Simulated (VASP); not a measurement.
# Ga2SeS3 (P-3m1) in VASP: single point with PBE

Aim: the single point of Ga2SeS3 with PBE.

Everything below comes from runs of VASP 6.6.1. Logs are shortened: lines on timing, memory, paths and dates and some standing lists are left out, and cuts for length are marked.

**1. The cell of the first run**

It takes space group P-3m1 (No. 164, trigonal). The conventional cell has a = 3.896 Å, b = 3.896 Å, c = 8.685 Å, α = 90.00°, β = 90.00°, γ = 120.00°. Within 3.6 Å of Ga (site symmetry 3m) lie 6 S at 2.69 to 3.59 Å and 3 Se at 2.73 Å. Within 3.6 Å of Se (site symmetry -3m) lie 6 Ga at 2.73 Å. Within 3.5 Å of S (site symmetry 3m) lie 6 S at 2.61 to 3.46 Å and 3 Ga at 2.69 Å. S (site symmetry -3m) has 6 S at 2.61 Å within 3.4 Å.

The cell was generated, and may not be a known phase.

**2. Single point, PBE**

File INCAR:

```
SYSTEM = Ga2SeS3
PREC = Accurate
ENCUT = 500
EDIFF = 1E-6
ISMEAR = 0
SIGMA = 0.15
LREAL = .FALSE.
LASPH = .TRUE.
NELM = 120
ALGO = Normal
ISIF = 2
LWAVE = .FALSE.
LCHARG = .FALSE.
GGA = PE
NBANDS = 34
GGA_COMPAT = .FALSE.
```

File KPOINTS:

```
Automatic mesh
0
G
  3 3 2
  0 0 0
```

File POSCAR:

```
Ga2SeS3
1.0
    3.8957764497     -0.0000000023      0.0000000000
   -1.9478882228      3.3738413741      0.0000000000
    0.0000000000      0.0000000000      8.6851338295
Ga Se S
2 1 3
Direct
    0.3333333333      0.6666666667      0.1778803129
    0.6666666667      0.3333333333      0.8221196871
    0.0000000000      0.0000000000      0.0000000000
    0.3333333333      0.6666666667      0.6517242453
    0.6666666667      0.3333333333      0.3482757547
    0.0000000000      0.0000000000      0.5000000000
```

Potentials or basis: VASP PAW PBE potentials, release 64 (Ga_d, Se, S).

The run is started by

```console
$ cat potpaw_PBE.64/Ga_d/POTCAR potpaw_PBE.64/Se/POTCAR potpaw_PBE.64/S/POTCAR > POTCAR
$ mpirun -np 1 vasp_std > vasp.out
```

OUTCAR:

```text
SYSTEM = Ga2SeS3
   PREC = Accurate
   ENCUT = 500
   EDIFF = 1E-6
   ISMEAR = 0
   LREAL = .FALSE.
   LASPH = .TRUE.
   NELM = 120
   ISIF = 2
   GGA = PE

 ion  position               nearest neighbor table
   1  0.333  0.667  0.178-   5 2.69   5 2.69   5 2.69   3 2.73   3 2.73   3 2.73
   2  0.667  0.333  0.822-   4 2.69   4 2.69   4 2.69   3 2.73   3 2.73   3 2.73
   3  0.000  0.000  0.000-   1 2.73   2 2.73   2 2.73   1 2.73   2 2.73   1 2.73
   4  0.333  0.667  0.652-   6 2.61   6 2.61   6 2.61   2 2.69   2 2.69   2 2.69
   5  0.667  0.333  0.348-   6 2.61   6 2.61   6 2.61   1 2.69   1 2.69   1 2.69
   6  0.000  0.000  0.500-   4 2.61   5 2.61   5 2.61   4 2.61   5 2.61   4 2.61

  LATTYP: Found a hexagonal cell.
 ALAT       =     3.8957764497
 C/A-ratio  =     2.2293717162

  Lattice vectors:

 A1 = (   3.8957764497,  -0.0000000023,   0.0000000000)
 A2 = (  -1.9478882228,   3.3738413741,   0.0000000000)
 A3 = (   0.0000000000,   0.0000000000,   8.6851338295)

Analysis of symmetry for initial positions (statically):
=====================================================================
 Subroutine PRICEL returns:
 Original cell was already a primitive cell.

 Routine SETGRP: Setting up the symmetry group for a
 hexagonal supercell.

 Subroutine GETGRP returns: Found 12 space group operations
 (whereof 12 operations were pure point group operations)
 out of a pool of 24 trial point group operations.

The static configuration has the point symmetry D_3d.

Analysis of symmetry for dynamics (positions and initial velocities):
=====================================================================
 Subroutine PRICEL returns:
 Original cell was already a primitive cell.

 Routine SETGRP: Setting up the symmetry group for a
 hexagonal supercell.

 Subroutine GETGRP returns: Found 12 space group operations
 (whereof 12 operations were pure point group operations)
 out of a pool of 24 trial point group operations.

The dynamic configuration has the point symmetry D_3d.

 Subroutine INISYM returns: Found 12 space group operations
 (whereof 12 operations are pure point group operations),
 and found     1 'primitive' translations

----------------------------------------------------------------------------------------

                                     Primitive cell

  volume of cell :     114.1551

  direct lattice vectors                    reciprocal lattice vectors
     3.895776450 -0.000000002  0.000000000     0.256688240  0.148199024  0.000000000
    -1.947888223  3.373841374  0.000000000     0.000000000  0.296398049  0.000000000
     0.000000000  0.000000000  8.685133829     0.000000000  0.000000000  0.115139274

  length of vectors
     3.895776450  3.895776450  8.685133829     0.296398049  0.296398049  0.115139274

  position of ions in fractional coordinates (direct lattice)
     0.333333333  0.666666667  0.177880313
     0.666666667  0.333333333  0.822119687
     0.000000000  0.000000000  0.000000000
     0.333333333  0.666666667  0.651724245
     0.666666667  0.333333333  0.348275755
     0.000000000  0.000000000  0.500000000

  ion indices of the primitive-cell ions
   primitive index   ion index
                 1           1
                 2           2
                 3           3
                 4           4
                 5           5
                 6           6

----------------------------------------------------------------------------------------

 KPOINTS: Automatic mesh

Automatic generation of k-mesh.
 Grid dimensions read from file:
 generate k-points for:    3    3    2

 Generating k-lattice:

  Cartesian coordinates                     Fractional coordinates (reciprocal lattice)
     0.085562747  0.049399675  0.000000000     0.333333333  0.000000000  0.000000000
     0.000000000  0.098799350  0.000000000     0.000000000  0.333333333  0.000000000
     0.000000000  0.000000000  0.057569637     0.000000000  0.000000000  0.500000000

  Length of vectors
     0.098799350  0.098799350  0.057569637

  Shift w.r.t. Gamma in fractional coordinates (k-lattice)
     0.000000000  0.000000000  0.000000000

 Subroutine IBZKPT returns following result:
 ===========================================

 Found      6 irreducible k-points:

 Following reciprocal coordinates:
            Coordinates               Weight
  0.000000  0.000000  0.000000      1.000000
  0.333333  0.000000  0.000000      6.000000
  0.333333  0.333333  0.000000      2.000000
  0.000000  0.000000  0.500000      1.000000
  0.333333  0.000000  0.500000      6.000000
  0.333333  0.333333  0.500000      2.000000
   k-points           NKPTS =      6   k-points in BZ     NKDIM =      6   number of bands    NBANDS=     34
   number of dos      NEDOS =    301   number of ions     NIONS =      6
   total plane-waves  NPLWV =  50176
   dimension x,y,z NGX =    28 NGY =   28 NGZ =   64
   dimension x,y,z NGXF=    56 NGYF=   56 NGZF=  128
   ions per type =               2   1   3
   NGX,Y,Z   is equivalent  to a cutoff of  11.95, 11.95, 12.25 a.u.
   NGXF,Y,Z  is equivalent  to a cutoff of  23.90, 23.90, 24.50 a.u.
 SYSTEM =  Ga2SeS3
   PREC   = accura    normal or accurate (medium, high low for compatibility)
   ISTART =      0    job   : 0-new  1-cont  2-samecut
   ICHARG =      2    charge: 1-file 2-atom 10-const
   ISPIN  =      1    spin polarized calculation?
   LNONCOLLINEAR =      F non collinear calculations
   LSORBIT =      F    spin-orbit coupling
   LASPH  =      T    aspherical Exc in radial PAW
   ENCUT  =  500.0 eV  36.75 Ry    6.06 a.u.   7.10  7.10 15.83*2*pi/ulx,y,z
   NELM   =    120;   NELMIN=  2; NELMDL= -5     # of ELM steps
   EDIFF  = 0.1E-05   stopping-criterion for ELM
   LREAL  =      F    real-space projection
   EDIFFG = 0.1E-04   stopping-criterion for IOM
   NSW    =      0    number of steps for IOM
   IBRION =     -1    ionic relax: 0-MD 1-quasi-New 2-CG
   NFREE  =      0    steps in history (QN), initial steepest desc. (CG)
   ISIF   =      2    stress and relaxation
   ISYM   =      2    0-nonsym 1-usesym 2-fastsym
   POTIM  = 0.5000    time-step for ionic-motion
   TEBEG  =    0.0;   TEEND  =   0.0 temperature during run
   PSTRESS=    0.0 pullay stress
   NELECT =      50.0000    total number of electrons
   NUPDOWN=      -1.0000    fix difference up-down
   EMIN   =  10.00;   EMAX   =-10.00  energy-range for DOS
   EFERMI =   0.00;   METHOD = LEGACY
   ISMEAR =     0;   SIGMA  =   0.15  broadening in eV -4-tet -1-fermi 0-gaus
   EFERMI_NEDOS =   21; number of points for ismear=-14 and -15
   IALGO  =     38    algorithm
   IMIX   =      4    mixing-type and parameters
     AMIX     =   0.40;   BMIX     =  1.00
     AMIX_MAG =   1.60;   BMIX_MAG =  1.00
  volume/ion in A,a.u.               =      19.03       128.39
  Fermi-wavevector in a.u.,A,eV,Ry     =   1.243273  2.349445 21.030896  1.545727
  Thomas-Fermi vector in A             =   2.377591
   LORBIT       =      0    0 simple, 1 ext, 2 COOP (PROOUT), +10 PAW based schemes
   GGA     = PE    functional components
   LHFCALC =     F    Hartree Fock is set to
   AEXX    =    0.0000 exact exchange contribution
   IVDW    =     0    specifies the selected vdW correction
   LEPSILON=     F    determine dielectric tensor
   LRPA    =     F    only Hartree local field effects (RPA)
 non-spin polarized calculation
 Gauss-broadening in eV      SIGMA  =   0.15
  energy-cutoff  :      500.00
  volume of cell :      114.16
 maximum number of plane-waves:      2919
   NGX = 15   NGY = 15   NGZ = 31

 number of electron      49.9999993 magnetization

 Free energy of the ion-electron system (eV)
  ---------------------------------------------------
  ext. energy  EPLUGINS =         0.00000000
  ---------------------------------------------------
  free energy    TOTEN  =       -21.53943391 eV

  energy without entropy =      -21.50029601  energy(sigma->0) =      -21.51986496

 E-fermi :   5.5866     XC(G=0): -10.4392

 val. band max:        5.4872984718   @ k =   0.3333   0.0000   0.5000
 cond. band min:       5.5873847320   @ k =   0.3333   0.3333   0.5000
 fundamental gap:      0.1000862602
 Fermi energy:         5.5865696544

 k-point     1 :       0.0000    0.0000    0.0000
  band No.  band energies     occupation
      1     -10.2383      2.00000
      2      -9.1321      2.00000
      3      -9.1321      2.00000
      4      -9.1164      2.00000
      5      -9.1164      2.00000
      6      -9.1061      2.00000
[... 26 lines left out ...]
     33      11.7114      0.00000
     34      11.7235      0.00000

 k-point     2 :       0.3333    0.0000    0.0000
  band No.  band energies     occupation
      1      -9.4042      2.00000
      2      -9.2430      2.00000
      3      -9.1280      2.00000
      4      -9.1159      2.00000
      5      -9.1073      2.00000
      6      -9.0978      2.00000
[... 26 lines left out ...]
     33      11.7401      0.00000
     34      11.7540      0.00000

 k-point     3 :       0.3333    0.3333    0.0000
  band No.  band energies     occupation
      1      -9.2961      2.00000
      2      -9.2125      2.00000
      3      -9.2125      2.00000
      4      -9.1192      2.00000
      5      -9.0915      2.00000
      6      -9.0912      2.00000
[... 26 lines left out ...]
     33      12.1532      0.00000
     34      12.8996      0.00000

 k-point     4 :       0.0000    0.0000    0.5000
  band No.  band energies     occupation
      1     -10.2075      2.00000
      2      -9.1322      2.00000
      3      -9.1322      2.00000
      4      -9.1162      2.00000
      5      -9.1162      2.00000
      6      -9.1054      2.00000
[... 26 lines left out ...]
     33      10.4349      0.00000
     34      10.6004      0.00000

 k-point     5 :       0.3333    0.0000    0.5000
  band No.  band energies     occupation
      1      -9.4123      2.00000
      2      -9.2641      2.00000
      3      -9.1277      2.00000
      4      -9.1100      2.00000
      5      -9.1076      2.00000
      6      -9.1001      2.00000
[... 26 lines left out ...]
     33      11.7629      0.00000
     34      12.2343      0.00000

 k-point     6 :       0.3333    0.3333    0.5000
  band No.  band energies     occupation
      1      -9.2941      2.00000
      2      -9.2129      2.00000
      3      -9.2129      2.00000
      4      -9.1237      2.00000
      5      -9.0909      2.00000
      6      -9.0909      2.00000
[... 26 lines left out ...]
     33      11.6717      0.00000
     34      11.6717      0.00000

------------------------ aborting loop because EDIFF is reached ----------------------------------------

  FORCE on cell =-STRESS in cart. coord.  units (eV):
  Direction    XX          YY          ZZ          XY          YZ          ZX
  --------------------------------------------------------------------------------------
  -------------------------------------------------------------------------------------
  Total        0.2649759      0.2649759      0.1451139      0.0000000      0.0000000     -0.0000000
  in kB        3.7189618      3.7189618      2.0366874      0.0000000      0.0000000     -0.0000000
  external PRESSURE =       3.1582036 kB  Pullay stress =       0.0000000 kB

 VOLUME and BASIS-vectors are now :
 -----------------------------------------------------------------------------
  energy-cutoff  :      500.00
  volume of cell :      114.16
      direct lattice vectors                 reciprocal lattice vectors
     3.895776450 -0.000000002  0.000000000     0.256688240  0.148199024  0.000000000
    -1.947888223  3.373841374  0.000000000     0.000000000  0.296398049  0.000000000
     0.000000000  0.000000000  8.685133829     0.000000000  0.000000000  0.115139274

 POSITION                                       TOTAL-FORCE (eV/Angst)
 -----------------------------------------------------------------------------------
      0.00000      2.24923      1.54491        -0.000000     -0.000000      0.064436
      1.94789      1.12461      7.14022         0.000000      0.000000     -0.064436
      0.00000      0.00000      0.00000        -0.000000     -0.000000      0.000000
      0.00000      2.24923      5.66031        -0.000000     -0.000000     -0.035061
      1.94789      1.12461      3.02482        -0.000000     -0.000000      0.035061
      0.00000      0.00000      4.34257        -0.000000     -0.000000      0.000000
 -----------------------------------------------------------------------------------
    total drift:                               -0.000000      0.000000     -0.000000

  FREE ENERGIE OF THE ION-ELECTRON SYSTEM (eV)
  ---------------------------------------------------
  free  energy   TOTEN  =       -21.5394339091 eV

  energy  without entropy=      -21.5002960099  energy(sigma->0) =      -21.51986496
```

Wall time 32 s (1 thread of Intel Xeon 8481C, shared host); peak memory 0.22 GiB.

Results:

```yaml
Free_energy: -21.5394 eV
Pressure: 0.3 GPa
Largest_force: 0.064 eV/Å
Band_gap_on_the_k_mesh: zero (bands 25 and 26 overlap by 0.45 eV)
```

Forces in eV/Å, atoms in the order of the input:
```
Ga   0.000  0.000  0.064
Ga   0.000  0.000 -0.064
Se   0.000  0.000  0.000
S    0.000  0.000 -0.035
S    0.000  0.000  0.035
S    0.000  0.000  0.000
```

Levels at points of the mesh, in eV from the Fermi level:
| k point | band 21 | band 22 | band 23 | band 24 | band 25 | band 26 | band 27 | band 28 | band 29 | band 30 |
| --- | --- | --- | --- | --- | --- | --- | --- | --- | --- | --- |
| (0.00, 0.00, 0.00) | -2.38 | -1.54 | -1.54 | -0.98 | -0.37 | -0.37 | -0.29 | 2.40 | 2.41 | 3.25 |
| (0.00, 0.00, 0.50) | -2.13 | -1.86 | -1.53 | -1.53 | -0.45 | -0.45 | 0.52 | 1.74 | 3.21 | 3.91 |

Caveat: the k points lie up to 0.62 Å⁻¹ apart.

The gap in the log of VASP goes by the Fermi energy; the results here count the filled bands.